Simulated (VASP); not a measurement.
# ZnS4 (P-3m1) in VASP: single point with PBE

Aim: the single point of ZnS4 with PBE.

Program: VASP 6.6.1. These are calculated values, not measurements. Logs are shortened: lines on timing, memory, paths and dates and some standing lists are left out, and cuts for length are marked.

## (1) The cell of the first run

It takes space group P-3m1 (No. 164, trigonal). Conventional cell: a = 3.515 Å, b = 3.515 Å, c = 8.122 Å, α = 90.00°, β = 90.00°, γ = 120.00°. Zn (site symmetry -3m) has 6 S at 2.47 Å within 3.3 Å. S (site symmetry 3m) has 3 Zn at 2.47 Å and 13 S at 2.77 to 3.51 Å within 3.6 Å. Within 3.6 Å of S (site symmetry 3m) lie 13 S at 2.55 to 3.51 Å.

The cell was generated, and may not be a known phase.

## (2) Single point, PBE

Input file INCAR:

```
SYSTEM = ZnS4
  PREC = Accurate
  ENCUT = 500
  EDIFF = 1E-6
  ISMEAR = 0
  SIGMA = 0.2
  LREAL = .FALSE.
  LASPH = .TRUE.
  NELM = 120
  ALGO = Normal
  ISIF = 2
  LWAVE = .FALSE.
  LCHARG = .FALSE.
  GGA = PE
  NBANDS = 26
  GGA_COMPAT = .FALSE.
```

Input file KPOINTS:

```
Automatic mesh
0
G
  6 6 2
  0 0 0
```

Input file POSCAR:

```
ZnS4
1.0
    3.5145507566     -0.0000000031      0.0000000000
   -1.7572753756      3.0436902396      0.0000000000
    0.0000000000      0.0000000000      8.1219115096
Zn S
1 4
Direct
    0.0000000000      0.0000000000      0.0000000000
    0.3333333333      0.6666666667      0.8272851895
    0.3333333333      0.6666666667      0.4051279170
    0.6666666667      0.3333333333      0.1727148105
    0.6666666667      0.3333333333      0.5948720830
```

Potentials or basis: VASP PAW PBE potentials, release 64 (Zn, S).

Command:

```
$ cat potpaw_PBE.64/Zn/POTCAR potpaw_PBE.64/S/POTCAR > POTCAR
$ mpirun -np 1 vasp_std > vasp.out
```

OUTCAR:

```text
SYSTEM = ZnS4
   PREC = Accurate
   ENCUT = 500
   EDIFF = 1E-6
   ISMEAR = 0
   LREAL = .FALSE.
   LASPH = .TRUE.
   NELM = 120
   ISIF = 2
   GGA = PE

 ion  position               nearest neighbor table
   1  0.000  0.000  0.000-   2 2.47   4 2.47   2 2.47   4 2.47   4 2.47   2 2.47
   2  0.333  0.667  0.827-   1 2.47   1 2.47   1 2.47   5 2.77   5 2.77   5 2.77
   3  0.333  0.667  0.405-   5 2.55   5 2.55   5 2.55   4 2.77   4 2.77   4 2.77
   4  0.667  0.333  0.173-   1 2.47   1 2.47   1 2.47   3 2.77   3 2.77   3 2.77
   5  0.667  0.333  0.595-   3 2.55   3 2.55   3 2.55   2 2.77   2 2.77   2 2.77

  LATTYP: Found a hexagonal cell.
 ALAT       =     3.5145507566
 C/A-ratio  =     2.3109387436

  Lattice vectors:

 A1 = (   3.5145507566,  -0.0000000031,   0.0000000000)
 A2 = (  -1.7572753756,   3.0436902396,   0.0000000000)
 A3 = (   0.0000000000,   0.0000000000,   8.1219115096)

Analysis of symmetry for initial positions (statically):
=====================================================================
 Subroutine PRICEL returns:
 Original cell was already a primitive cell.

 Routine SETGRP: Setting up the symmetry group for a
 hexagonal supercell.

 Subroutine GETGRP returns: Found 12 space group operations
 (whereof 12 operations were pure point group operations)
 out of a pool of 24 trial point group operations.

The static configuration has the point symmetry D_3d.

Analysis of symmetry for dynamics (positions and initial velocities):
=====================================================================
 Subroutine PRICEL returns:
 Original cell was already a primitive cell.

 Routine SETGRP: Setting up the symmetry group for a
 hexagonal supercell.

 Subroutine GETGRP returns: Found 12 space group operations
 (whereof 12 operations were pure point group operations)
 out of a pool of 24 trial point group operations.

The dynamic configuration has the point symmetry D_3d.

 Subroutine INISYM returns: Found 12 space group operations
 (whereof 12 operations are pure point group operations),
 and found     1 'primitive' translations

----------------------------------------------------------------------------------------

                                     Primitive cell

  volume of cell :      86.8817

  direct lattice vectors                    reciprocal lattice vectors
     3.514550757 -0.000000003  0.000000000     0.284531387  0.164274272  0.000000000
    -1.757275376  3.043690240  0.000000000     0.000000000  0.328548545  0.000000000
     0.000000000  0.000000000  8.121911510     0.000000000  0.000000000  0.123123725

  length of vectors
     3.514550757  3.514550757  8.121911510     0.328548545  0.328548545  0.123123725

  position of ions in fractional coordinates (direct lattice)
     0.000000000  0.000000000  0.000000000
     0.333333333  0.666666667  0.827285190
     0.333333333  0.666666667  0.405127917
     0.666666667  0.333333333  0.172714810
     0.666666667  0.333333333  0.594872083

  ion indices of the primitive-cell ions
   primitive index   ion index
                 1           1
                 2           2
                 3           3
                 4           4
                 5           5

----------------------------------------------------------------------------------------

 KPOINTS: Automatic mesh

Automatic generation of k-mesh.
 Grid dimensions read from file:
 generate k-points for:    6    6    2

 Generating k-lattice:

  Cartesian coordinates                     Fractional coordinates (reciprocal lattice)
     0.047421898  0.027379045  0.000000000     0.166666667  0.000000000  0.000000000
     0.000000000  0.054758091  0.000000000     0.000000000  0.166666667  0.000000000
     0.000000000  0.000000000  0.061561863     0.000000000  0.000000000  0.500000000

  Length of vectors
     0.054758091  0.054758091  0.061561863

  Shift w.r.t. Gamma in fractional coordinates (k-lattice)
     0.000000000  0.000000000  0.000000000

 Subroutine IBZKPT returns following result:
 ===========================================

 Found     14 irreducible k-points:

 Following reciprocal coordinates:
            Coordinates               Weight
  0.000000  0.000000  0.000000      1.000000
  0.166667 -0.000000  0.000000      6.000000
  0.333333 -0.000000  0.000000      6.000000
  0.500000 -0.000000  0.000000      3.000000
  0.166667  0.166667  0.000000      6.000000
  0.333333  0.166667  0.000000     12.000000
  0.333333  0.333333  0.000000      2.000000
  0.000000  0.000000  0.500000      1.000000
  0.166667 -0.000000  0.500000      6.000000
  0.333333 -0.000000  0.500000      6.000000
  0.500000 -0.000000  0.500000      3.000000
  0.166667  0.166667  0.500000      6.000000
  0.333333  0.166667  0.500000     12.000000
  0.333333  0.333333  0.500000      2.000000
   k-points           NKPTS =     14   k-points in BZ     NKDIM =     14   number of bands    NBANDS=     26
   number of dos      NEDOS =    301   number of ions     NIONS =      5
   total plane-waves  NPLWV =  47040
   dimension x,y,z NGX =    28 NGY =   28 NGZ =   60
   dimension x,y,z NGXF=    56 NGYF=   56 NGZF=  120
   ions per type =               1   4
   NGX,Y,Z   is equivalent  to a cutoff of  13.24, 13.24, 12.28 a.u.
   NGXF,Y,Z  is equivalent  to a cutoff of  26.49, 26.49, 24.56 a.u.
 SYSTEM =  ZnS4
   PREC   = accura    normal or accurate (medium, high low for compatibility)
   ISTART =      0    job   : 0-new  1-cont  2-samecut
   ICHARG =      2    charge: 1-file 2-atom 10-const
   ISPIN  =      1    spin polarized calculation?
   LNONCOLLINEAR =      F non collinear calculations
   LSORBIT =      F    spin-orbit coupling
   LASPH  =      T    aspherical Exc in radial PAW
   ENCUT  =  500.0 eV  36.75 Ry    6.06 a.u.   6.41  6.41 14.81*2*pi/ulx,y,z
   NELM   =    120;   NELMIN=  2; NELMDL= -5     # of ELM steps
   EDIFF  = 0.1E-05   stopping-criterion for ELM
   LREAL  =      F    real-space projection
   EDIFFG = 0.1E-04   stopping-criterion for IOM
   NSW    =      0    number of steps for IOM
   IBRION =     -1    ionic relax: 0-MD 1-quasi-New 2-CG
   NFREE  =      0    steps in history (QN), initial steepest desc. (CG)
   ISIF   =      2    stress and relaxation
   ISYM   =      2    0-nonsym 1-usesym 2-fastsym
   POTIM  = 0.5000    time-step for ionic-motion
   TEBEG  =    0.0;   TEEND  =   0.0 temperature during run
   PSTRESS=    0.0 pullay stress
   NELECT =      36.0000    total number of electrons
   NUPDOWN=      -1.0000    fix difference up-down
   EMIN   =  10.00;   EMAX   =-10.00  energy-range for DOS
   EFERMI =   0.00;   METHOD = LEGACY
   ISMEAR =     0;   SIGMA  =   0.20  broadening in eV -4-tet -1-fermi 0-gaus
   EFERMI_NEDOS =   21; number of points for ismear=-14 and -15
   IALGO  =     38    algorithm
   IMIX   =      4    mixing-type and parameters
     AMIX     =   0.40;   BMIX     =  1.00
     AMIX_MAG =   1.60;   BMIX_MAG =  1.00
  volume/ion in A,a.u.               =      17.38       117.26
  Fermi-wavevector in a.u.,A,eV,Ry     =   1.220486  2.306384 20.267051  1.489586
  Thomas-Fermi vector in A             =   2.355702
   LORBIT       =      0    0 simple, 1 ext, 2 COOP (PROOUT), +10 PAW based schemes
   GGA     = PE    functional components
   LHFCALC =     F    Hartree Fock is set to
   AEXX    =    0.0000 exact exchange contribution
   IVDW    =     0    specifies the selected vdW correction
   LEPSILON=     F    determine dielectric tensor
   LRPA    =     F    only Hartree local field effects (RPA)
 non-spin polarized calculation
 Gauss-broadening in eV      SIGMA  =   0.20
  energy-cutoff  :      500.00
  volume of cell :       86.88
 maximum number of plane-waves:      2240
 NGX is ok and might be reduce to    28

 number of electron      36.0000008 magnetization

 Free energy of the ion-electron system (eV)
  ---------------------------------------------------
  ext. energy  EPLUGINS =         0.00000000
  ---------------------------------------------------
  free energy    TOTEN  =       -15.80787298 eV

  energy without entropy =      -15.74365162  energy(sigma->0) =      -15.77576230

 E-fermi :   5.2254     XC(G=0): -10.5426

 val. band max:        5.1330515045   @ k =   0.1667   0.1667   0.0000
 cond. band min:       5.2329248340   @ k =   0.0000   0.0000   0.0000
 fundamental gap:      0.0998733296
 Fermi energy:         5.2253560263

 k-point     1 :       0.0000    0.0000    0.0000
  band No.  band energies     occupation
      1     -10.6855      2.00000
      2      -8.3289      2.00000
      3      -8.1637      2.00000
      4      -4.9007      2.00000
      5      -1.5661      2.00000
      6      -1.5451      2.00000
[... 18 lines left out ...]
     25      12.1799      0.00000
     26      13.1877      0.00000

 k-point     2 :       0.1667   -0.0000    0.0000
  band No.  band energies     occupation
      1     -10.3684      2.00000
      2      -8.0981      2.00000
      3      -7.9025      2.00000
      4      -5.1706      2.00000
      5      -1.5192      2.00000
      6      -1.5073      2.00000
[... 18 lines left out ...]
     25      12.5566      0.00000
     26      12.9193      0.00000

 k-point     3 :       0.3333   -0.0000    0.0000
  band No.  band energies     occupation
      1      -9.4939      2.00000
      2      -7.5519      2.00000
      3      -7.2775      2.00000
      4      -6.0658      2.00000
      5      -1.6231      2.00000
      6      -1.4740      2.00000
[... 18 lines left out ...]
     25      13.0627      0.00000
     26      13.2209      0.00000

 k-point     4 :       0.5000   -0.0000    0.0000
  band No.  band energies     occupation
      1      -8.6845      2.00000
      2      -7.2559      2.00000
      3      -6.9306      2.00000
      4      -6.8611      2.00000
      5      -1.8169      2.00000
      6      -1.4797      2.00000
[... 18 lines left out ...]
     25      12.9850      0.00000
     26      13.5425      0.00000

 k-point     5 :       0.1667    0.1667    0.0000
  band No.  band energies     occupation
      1      -9.7655      2.00000
      2      -7.6992      2.00000
      3      -7.4582      2.00000
      4      -5.7503      2.00000
      5      -1.5408      2.00000
      6      -1.5100      2.00000
[... 18 lines left out ...]
     25      12.3110      0.00000
     26      13.7754      0.00000

 k-point     6 :       0.3333    0.1667    0.0000
  band No.  band energies     occupation
      1      -8.7544      2.00000
      2      -7.2353      2.00000
      3      -6.9364      2.00000
      4      -6.7533      2.00000
      5      -1.6285      2.00000
      6      -1.5377      2.00000
[... 18 lines left out ...]
     25      13.2380      0.00000
     26      13.9880      0.00000

 k-point     7 :       0.3333    0.3333    0.0000
  band No.  band energies     occupation
      1      -7.7905      2.00000
      2      -7.7905      2.00000
      3      -6.8380      2.00000
      4      -6.8380      2.00000
      5      -1.4658      2.00000
      6      -1.4658      2.00000
[... 18 lines left out ...]
     25      13.0611      0.00000
     26      14.1926      0.00000

 k-point     8 :       0.0000    0.0000    0.5000
  band No.  band energies     occupation
      1     -10.6161      2.00000
      2      -9.0597      2.00000
      3      -6.9852      2.00000
      4      -5.6587      2.00000
      5      -1.5446      2.00000
      6      -1.5446      2.00000
[... 18 lines left out ...]
     25      12.2135      0.00000
     26      12.2135      0.00000

 k-point     9 :       0.1667   -0.0000    0.5000
  band No.  band energies     occupation
      1     -10.3042      2.00000
      2      -8.7636      2.00000
      3      -6.8617      2.00000
      4      -5.7038      2.00000
      5      -1.5551      2.00000
      6      -1.5072      2.00000
[... 18 lines left out ...]
     25      12.4243      0.00000
     26      12.5549      0.00000

 k-point    10 :       0.3333   -0.0000    0.5000
  band No.  band energies     occupation
      1      -9.4466      2.00000
      2      -7.9888      2.00000
      3      -6.6806      2.00000
      4      -6.2207      2.00000
      5      -1.5693      2.00000
      6      -1.4762      2.00000
[... 18 lines left out ...]
     25      12.2988      0.00000
     26      13.2957      0.00000

 k-point    11 :       0.5000   -0.0000    0.5000
  band No.  band energies     occupation
      1      -8.6619      2.00000
      2      -7.3620      2.00000
      3      -6.9260      2.00000
      4      -6.7947      2.00000
      5      -1.7842      2.00000
      6      -1.4837      2.00000
[... 18 lines left out ...]
     25      11.4528      0.00000
     26      13.6825      0.00000

 k-point    12 :       0.1667    0.1667    0.5000
  band No.  band energies     occupation
      1      -9.7120      2.00000
      2      -8.2236      2.00000
      3      -6.6998      2.00000
      4      -5.9982      2.00000
      5      -1.5083      2.00000
      6      -1.4869      2.00000
[... 18 lines left out ...]
     25      12.7750      0.00000
     26      13.1851      0.00000

 k-point    13 :       0.3333    0.1667    0.5000
  band No.  band energies     occupation
      1      -8.7233      2.00000
      2      -7.4330      2.00000
      3      -6.8355      2.00000
      4      -6.6818      2.00000
      5      -1.5849      2.00000
      6      -1.5140      2.00000
[... 18 lines left out ...]
     25      12.4259      0.00000
     26      13.9325      0.00000

 k-point    14 :       0.3333    0.3333    0.5000
  band No.  band energies     occupation
      1      -7.7763      2.00000
      2      -7.7763      2.00000
      3      -6.8642      2.00000
      4      -6.8642      2.00000
      5      -1.5141      2.00000
      6      -1.5141      2.00000
[... 18 lines left out ...]
     25      13.1303      0.00000
     26      13.6635      0.00000

------------------------ aborting loop because EDIFF is reached ----------------------------------------

  FORCE on cell =-STRESS in cart. coord.  units (eV):
  Direction    XX          YY          ZZ          XY          YZ          ZX
  --------------------------------------------------------------------------------------
  -------------------------------------------------------------------------------------
  Total        0.0000435      0.0000435      0.1703586     -0.0000000     -0.0000000     -0.0000000
  in kB        0.0008023      0.0008023      3.1415653     -0.0000000     -0.0000000     -0.0000000
  external PRESSURE =       1.0477233 kB  Pullay stress =       0.0000000 kB

 VOLUME and BASIS-vectors are now :
 -----------------------------------------------------------------------------
  energy-cutoff  :      500.00
  volume of cell :       86.88
      direct lattice vectors                 reciprocal lattice vectors
     3.514550757 -0.000000003  0.000000000     0.284531387  0.164274272  0.000000000
    -1.757275376  3.043690240  0.000000000     0.000000000  0.328548545  0.000000000
     0.000000000  0.000000000  8.121911510     0.000000000  0.000000000  0.123123725

 POSITION                                       TOTAL-FORCE (eV/Angst)
 -----------------------------------------------------------------------------------
      0.00000      0.00000      0.00000        -0.000000     -0.000000      0.000000
      0.00000      2.02913      6.71914         0.000000      0.000000     -0.020236
      0.00000      2.02913      3.29041         0.000000     -0.000000      0.017056
      1.75728      1.01456      1.40277        -0.000000      0.000000      0.020236
      1.75728      1.01456      4.83150        -0.000000      0.000000     -0.017056
 -----------------------------------------------------------------------------------
    total drift:                               -0.000000     -0.000000     -0.000000

  FREE ENERGIE OF THE ION-ELECTRON SYSTEM (eV)
  ---------------------------------------------------
  free  energy   TOTEN  =       -15.8078729768 eV

  energy  without entropy=      -15.7436516181  energy(sigma->0) =      -15.77576230
```

Run time: 56 s. Hardware: 1 thread of Intel Xeon 8481C, shared host; peak memory 0.2 GiB.

Results:

- Free energy: -15.8079 eV
- Pressure: 0.1 GPa
- Largest force: 0.020 eV/Å
- Band gap on the k mesh: zero (bands 18 and 19 overlap by 0.40 eV)

Forces on the atoms (eV/Å):
```
Zn   0.000  0.000  0.000
S    0.000  0.000 -0.020
S    0.000  0.000  0.017
S    0.000  0.000  0.020
S    0.000  0.000 -0.017
```

Caveat: the k points lie up to 0.39 Å⁻¹ apart; semilocal functionals underestimate gaps, and a narrow one can read as zero.

The gap in the log of VASP goes by the Fermi energy; the results here count the filled bands.